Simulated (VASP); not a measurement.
# HfB (Fm-3m) in VASP: a series of runs

HfB is run at these levels: PBE; tasks: single point.

Program: VASP 6.6.1. These are calculated values, not measurements. Logs are shortened: lines on timing, memory, paths and dates and some standing lists are left out, and cuts for length are marked.

## (1) The cell of the first run

The structure is cubic, space group Fm-3m (No. 225). The conventional cell has a = 4.635 Å, b = 4.635 Å, c = 4.635 Å, α = 90.00°, β = 90.00°, γ = 90.00°. Within 3.1 Å of Hf (site symmetry m-3m) lie 6 B at 2.32 Å. B (site symmetry m-3m) has 6 Hf at 2.32 Å within 3.1 Å.

## (2) Single point, PBE

Input file INCAR:

```
SYSTEM = HfB
ALGO = Normal
EDIFF = 1E-6
ENCUT = 500
GGA = PE
GGA_COMPAT = .FALSE.
ISIF = 2
ISMEAR = 0
LASPH = .TRUE.
LCHARG = .TRUE.
LELF = .TRUE.
LREAL = .FALSE.
LVHAR = .TRUE.
LWAVE = .FALSE.
NBANDS = 14
NELM = 120
PREC = Accurate
SIGMA = 0.05
```

Input file KPOINTS:

```
k-points
0
G
  12 12 12
  0 0 0
```

Input file POSCAR:

```
HfB
1.0
    0.0000000000      2.3176750390      2.3176750390
    2.3176750390      0.0000000000      2.3176750390
    2.3176750390      2.3176750390      0.0000000000
Hf B
1 1
Direct
    0.5000000000      0.5000000000      0.5000000000
    0.0000000000      0.0000000000      0.0000000000
```

Potentials or basis: VASP PAW PBE potentials, release 64 (Hf_pv, B).

On the command line:

```console
$ cat potpaw_PBE.64/Hf_pv/POTCAR potpaw_PBE.64/B/POTCAR > POTCAR
$ mpirun -np 1 vasp_std > vasp.out
```

OUTCAR:

```text
SYSTEM = HfB
   EDIFF = 1E-6
   ENCUT = 500
   GGA = PE
   ISIF = 2
   ISMEAR = 0
   LASPH = .TRUE.
   LREAL = .FALSE.
   NELM = 120
   PREC = Accurate

 ion  position               nearest neighbor table
   1  0.500  0.500  0.500-   2 2.32   2 2.32   2 2.32   2 2.32   2 2.32   2 2.32
   2  0.000  0.000  0.000-   1 2.32   1 2.32   1 2.32   1 2.32   1 2.32   1 2.32

  LATTYP: Found a face centered cubic cell.
 ALAT       =     4.6353500780

  Lattice vectors:

 A1 = (   0.0000000000,   2.3176750390,   2.3176750390)
 A2 = (   2.3176750390,   0.0000000000,   2.3176750390)
 A3 = (   2.3176750390,   2.3176750390,   0.0000000000)

Analysis of symmetry for initial positions (statically):
=====================================================================
 Subroutine PRICEL returns:
 Original cell was already a primitive cell.

 Routine SETGRP: Setting up the symmetry group for a
 face centered cubic supercell.

 Subroutine GETGRP returns: Found 48 space group operations
 (whereof 48 operations were pure point group operations)
 out of a pool of 48 trial point group operations.

The static configuration has the point symmetry O_h .

Analysis of symmetry for dynamics (positions and initial velocities):
=====================================================================
 Subroutine PRICEL returns:
 Original cell was already a primitive cell.

 Routine SETGRP: Setting up the symmetry group for a
 face centered cubic supercell.

 Subroutine GETGRP returns: Found 48 space group operations
 (whereof 48 operations were pure point group operations)
 out of a pool of 48 trial point group operations.

The dynamic configuration has the point symmetry O_h .

 Subroutine INISYM returns: Found 48 space group operations
 (whereof 48 operations are pure point group operations),
 and found     1 'primitive' translations

----------------------------------------------------------------------------------------

                                     Primitive cell

  volume of cell :      24.8993

  direct lattice vectors                    reciprocal lattice vectors
     0.000000000  2.317675039  2.317675039    -0.215733436  0.215733436  0.215733436
     2.317675039  0.000000000  2.317675039     0.215733436 -0.215733436  0.215733436
     2.317675039  2.317675039  0.000000000     0.215733436  0.215733436 -0.215733436

  length of vectors
     3.277687473  3.277687473  3.277687473     0.373661272  0.373661272  0.373661272

  position of ions in fractional coordinates (direct lattice)
     0.500000000  0.500000000  0.500000000
     0.000000000  0.000000000  0.000000000

  ion indices of the primitive-cell ions
   primitive index   ion index
                 1           1
                 2           2

----------------------------------------------------------------------------------------

 KPOINTS: k-points

Automatic generation of k-mesh.
 Grid dimensions read from file:
 generate k-points for:   12   12   12

 Generating k-lattice:

  Cartesian coordinates                     Fractional coordinates (reciprocal lattice)
    -0.017977786  0.017977786  0.017977786     0.083333333  0.000000000  0.000000000
     0.017977786 -0.017977786  0.017977786     0.000000000  0.083333333  0.000000000
     0.017977786  0.017977786 -0.017977786     0.000000000  0.000000000  0.083333333

  Length of vectors
     0.031138439  0.031138439  0.031138439

  Shift w.r.t. Gamma in fractional coordinates (k-lattice)
     0.000000000  0.000000000  0.000000000

 Subroutine IBZKPT returns following result:
 ===========================================

 Found     72 irreducible k-points:

 Following reciprocal coordinates:
            Coordinates               Weight
  0.000000  0.000000  0.000000      1.000000
  0.083333  0.000000  0.000000      8.000000
  0.166667  0.000000  0.000000      8.000000
  0.250000  0.000000  0.000000      8.000000
  0.333333  0.000000  0.000000      8.000000
  0.416667  0.000000  0.000000      8.000000
[... 16 lines left out ...]
  0.500000  0.166667  0.000000     24.000000
 -0.416667  0.166667  0.000000     24.000000
 [... further k-points ...]
   k-points           NKPTS =     72   k-points in BZ     NKDIM =     72   number of bands    NBANDS=     14
   number of dos      NEDOS =    301   number of ions     NIONS =      2
   total plane-waves  NPLWV =  13824
   dimension x,y,z NGX =    24 NGY =   24 NGZ =   24
   dimension x,y,z NGXF=    48 NGYF=   48 NGZF=   48
   ions per type =               1   1
   NGX,Y,Z   is equivalent  to a cutoff of  12.17, 12.17, 12.17 a.u.
   NGXF,Y,Z  is equivalent  to a cutoff of  24.35, 24.35, 24.35 a.u.
 SYSTEM =  HfB
   PREC   = accura    normal or accurate (medium, high low for compatibility)
   ISTART =      0    job   : 0-new  1-cont  2-samecut
   ICHARG =      2    charge: 1-file 2-atom 10-const
   ISPIN  =      1    spin polarized calculation?
   LNONCOLLINEAR =      F non collinear calculations
   LSORBIT =      F    spin-orbit coupling
   LASPH  =      T    aspherical Exc in radial PAW
   ENCUT  =  500.0 eV  36.75 Ry    6.06 a.u.   5.98  5.98  5.98*2*pi/ulx,y,z
   NELM   =    120;   NELMIN=  2; NELMDL= -5     # of ELM steps
   EDIFF  = 0.1E-05   stopping-criterion for ELM
   LREAL  =      F    real-space projection
   EDIFFG = 0.1E-04   stopping-criterion for IOM
   NSW    =      0    number of steps for IOM
   IBRION =     -1    ionic relax: 0-MD 1-quasi-New 2-CG
   NFREE  =      0    steps in history (QN), initial steepest desc. (CG)
   ISIF   =      2    stress and relaxation
   ISYM   =      2    0-nonsym 1-usesym 2-fastsym
   POTIM  = 0.5000    time-step for ionic-motion
   TEBEG  =    0.0;   TEEND  =   0.0 temperature during run
   PSTRESS=    0.0 pullay stress
   NELECT =      13.0000    total number of electrons
   NUPDOWN=      -1.0000    fix difference up-down
   EMIN   =  10.00;   EMAX   =-10.00  energy-range for DOS
   EFERMI =   0.00;   METHOD = LEGACY
   ISMEAR =     0;   SIGMA  =   0.05  broadening in eV -4-tet -1-fermi 0-gaus
   EFERMI_NEDOS =   21; number of points for ismear=-14 and -15
   IALGO  =     38    algorithm
   IMIX   =      4    mixing-type and parameters
     AMIX     =   0.40;   BMIX     =  1.00
     AMIX_MAG =   1.60;   BMIX_MAG =  1.00
  volume/ion in A,a.u.               =      12.45        84.01
  Fermi-wavevector in a.u.,A,eV,Ry     =   1.318237  2.491106 23.643498  1.737748
  Thomas-Fermi vector in A             =   2.448221
   LORBIT       =      0    0 simple, 1 ext, 2 COOP (PROOUT), +10 PAW based schemes
   GGA     = PE    functional components
   LHFCALC =     F    Hartree Fock is set to
   AEXX    =    0.0000 exact exchange contribution
   IVDW    =     0    specifies the selected vdW correction
   LEPSILON=     F    determine dielectric tensor
   LRPA    =     F    only Hartree local field effects (RPA)
 non-spin polarized calculation
 Gauss-broadening in eV      SIGMA  =   0.05
  energy-cutoff  :      500.00
  volume of cell :       24.90
 maximum number of plane-waves:       648
   NGX = 11   NGY = 11   NGZ = 11

 number of electron      13.0000002 magnetization

 Free energy of the ion-electron system (eV)
  ---------------------------------------------------
  ext. energy  EPLUGINS =         0.00000000
  ---------------------------------------------------
  free energy    TOTEN  =       -17.20239485 eV

  energy without entropy =      -17.20145820  energy(sigma->0) =      -17.20192653

 E-fermi :   5.0662     XC(G=0): -12.2554

 val. band max:        5.0474404346   @ k =   0.2500   0.0833   0.0000
 cond. band min:       5.0715962477   @ k =   0.5000   0.2500   0.0000
 fundamental gap:      0.0241558130
 Fermi energy:         5.0662483361

 k-point     1 :       0.0000    0.0000    0.0000
  band No.  band energies     occupation
      1     -23.2902      2.00000
      2     -23.2902      2.00000
      3     -23.2902      2.00000
      4      -4.4786      2.00000
      5       7.2529      0.00000
      6       7.2529      0.00000
      7       7.2529      0.00000
      8       8.9936      0.00000
      9       8.9936      0.00000
     10       8.9936      0.00000
     11       9.2507      0.00000
     12       9.2507      0.00000
     13      16.6991      0.00000
     14      17.9236      0.00000

 k-point     2 :       0.0833    0.0000    0.0000
  band No.  band energies     occupation
      1     -23.3406      2.00000
      2     -23.2953      2.00000
      3     -23.2953      2.00000
      4      -4.2799      2.00000
      5       6.5764      0.00000
      6       7.0487      0.00000
      7       7.0487      0.00000
      8       8.0046      0.00000
      9       8.0046      0.00000
     10       9.3481      0.00000
     11      10.8437      0.00000
     12      10.8437      0.00000
     13      17.2089      0.00000
     14      18.1514      0.00000

 k-point     3 :       0.1667    0.0000    0.0000
  band No.  band energies     occupation
      1     -23.4758      2.00000
      2     -23.3092      2.00000
      3     -23.3092      2.00000
      4      -3.7115      2.00000
      5       5.3440      0.00000
      6       6.0245      0.00000
      7       6.0245      0.00000
      8       8.2714      0.00000
      9       8.2714      0.00000
     10       9.7871      0.00000
     11      12.7721      0.00000
     12      12.7721      0.00000
     13      18.4817      0.00000
     14      18.7037      0.00000
[... 324 lines left out ...]
 k-point    23 :       0.5000    0.1667    0.0000
  band No.  band energies     occupation
      1     -23.9214      2.00000
      2     -23.4738      2.00000
      3     -23.4099      2.00000
      4      -0.2048      2.00000
      5       1.3798      2.00000
      6       3.8543      2.00000
      7       4.3373      2.00000
      8       9.6124      0.00000
      9      11.7834      0.00000
     10      12.4421      0.00000
     11      15.5724      0.00000
     12      16.4968      0.00000
     13      18.6942      0.00000
     14      20.1498      0.00000

 k-point    24 :      -0.4167    0.1667    0.0000
  band No.  band energies     occupation
      1     -23.9278      2.00000
      2     -23.4986      2.00000
      3     -23.3925      2.00000
      4       0.2959      2.00000
      5       0.9061      2.00000
      6       3.8632      2.00000
      7       4.0732      2.00000
      8      10.7751      0.00000
      9      11.1370      0.00000
     10      11.9618      0.00000
     11      15.8264      0.00000
     12      16.8388      0.00000
     13      18.1697      0.00000
     14      20.1783      0.00000

 [... further k-points ...]

------------------------ aborting loop because EDIFF is reached ----------------------------------------

  FORCE on cell =-STRESS in cart. coord.  units (eV):
  Direction    XX          YY          ZZ          XY          YZ          ZX
  --------------------------------------------------------------------------------------
  -------------------------------------------------------------------------------------
  Total        4.3434291      4.3434291      4.3434291      0.0000000      0.0000000     -0.0000000
  in kB      279.4831916    279.4831916    279.4831916      0.0000000      0.0000000     -0.0000000
  external PRESSURE =     279.4831916 kB  Pullay stress =       0.0000000 kB

 VOLUME and BASIS-vectors are now :
 -----------------------------------------------------------------------------
  energy-cutoff  :      500.00
  volume of cell :       24.90
      direct lattice vectors                 reciprocal lattice vectors
     0.000000000  2.317675039  2.317675039    -0.215733436  0.215733436  0.215733436
     2.317675039  0.000000000  2.317675039     0.215733436 -0.215733436  0.215733436
     2.317675039  2.317675039  0.000000000     0.215733436  0.215733436 -0.215733436

 POSITION                                       TOTAL-FORCE (eV/Angst)
 -----------------------------------------------------------------------------------
      2.31768      2.31768      2.31768        -0.000000      0.000000     -0.000000
      0.00000      0.00000      0.00000         0.000000     -0.000000      0.000000
 -----------------------------------------------------------------------------------
    total drift:                               -0.000000     -0.000000      0.000000

  FREE ENERGIE OF THE ION-ELECTRON SYSTEM (eV)
  ---------------------------------------------------
  free  energy   TOTEN  =       -17.2023948494 eV

  energy  without entropy=      -17.2014582009  energy(sigma->0) =      -17.20192653
```

Run time: 15 s. Hardware: 1 thread of Intel Xeon (Emerald Rapids), shared host; peak memory 0.15 GiB.

What came out:

| Quantity | Value |
| --- | --- |
| Free energy | -17.2024 eV |
| Pressure | 27.9 GPa |
| Band gap on the k mesh | zero (an odd number of electrons rules out a gap without spin polarisation) |

Caveat: the cell stands under pressure; spin-orbit coupling is left out, which moves the levels of the heavy elements; an odd number of electrons without spin polarisation forces a metal; a magnetic or distorted state may lie lower.

## (3) Single point, PBE (14.12 Å³/atom)

This run uses another cell than the first one, of 14.12 Å³/atom.

Input file INCAR:

```
PREC     = Accurate       # precision mode
ENCUT    = 500            # plane-wave cutoff, eV
EDIFF    = 1E-6           # SCF threshold, eV
ISMEAR   = 0              # smearing method
SIGMA    = 0.05           # smearing width, eV
LREAL    = F              # projectors in reciprocal space
LASPH    = T              # aspherical terms in the spheres
NELM     = 120            # most SCF steps
ALGO     = Normal         # electronic algorithm
ISIF     = 2              # what is computed and relaxed
LWAVE    = F              # write WAVECAR
LCHARG   = F              # write CHGCAR
GGA      = PE             # functional
NBANDS   = 14             # bands
GGA_COMPAT= F
```

Input file KPOINTS:

```
Automatic mesh
0
Gamma
  12 12 12
```

Input file POSCAR:

```
HfB
1.0
    0.0000000000      2.4172563466      2.4172563466
    2.4172563466      0.0000000000      2.4172563466
    2.4172563466      2.4172563466      0.0000000000
Hf B
1 1
Direct
    0.5000000000      0.5000000000      0.5000000000
    0.0000000000      0.0000000000      0.0000000000
```

Potentials or basis: VASP PAW PBE potentials, release 64 (Hf_pv, B).

On the command line:

```console
$ cat potpaw_PBE.64/Hf_pv/POTCAR potpaw_PBE.64/B/POTCAR > POTCAR
$ mpirun -np 1 vasp_std > vasp.out
```

Wall time 25 s (1 thread of Intel Xeon 8481C, shared host); peak memory 0.17 GiB.

The run converged. Its results:

```yaml
Free_energy: -17.4671 eV
Pressure: -0.1 GPa
Band_gap_on_the_k_mesh: zero (an odd number of electrons rules out a gap without spin polarisation)
```

Levels at points of the mesh, in eV from the Fermi level:
```csv
k point,band 3,band 4,band 5,band 6,band 7,band 8,band 9,band 10,band 11,band 12
"(0.00, 0.00, 0.00)",-29.05,-9.15,2.02,2.02,2.02,3.54,3.54,3.54,3.68,3.68
"(0.50, 0.00, 0.00)",-29.10,-4.64,-4.52,-1.18,-1.18,5.62,5.62,6.44,7.67,12.60
"(0.50, 0.50, 0.00)",-29.21,-6.40,-1.28,-0.81,1.91,1.91,5.36,6.74,6.74,7.67
```

Caveat: spin-orbit coupling is left out, which moves the levels of the heavy elements; an odd number of electrons without spin polarisation forces a metal; a magnetic or distorted state may lie lower.

The gap in the log of VASP goes by the Fermi energy; the results here count the filled bands.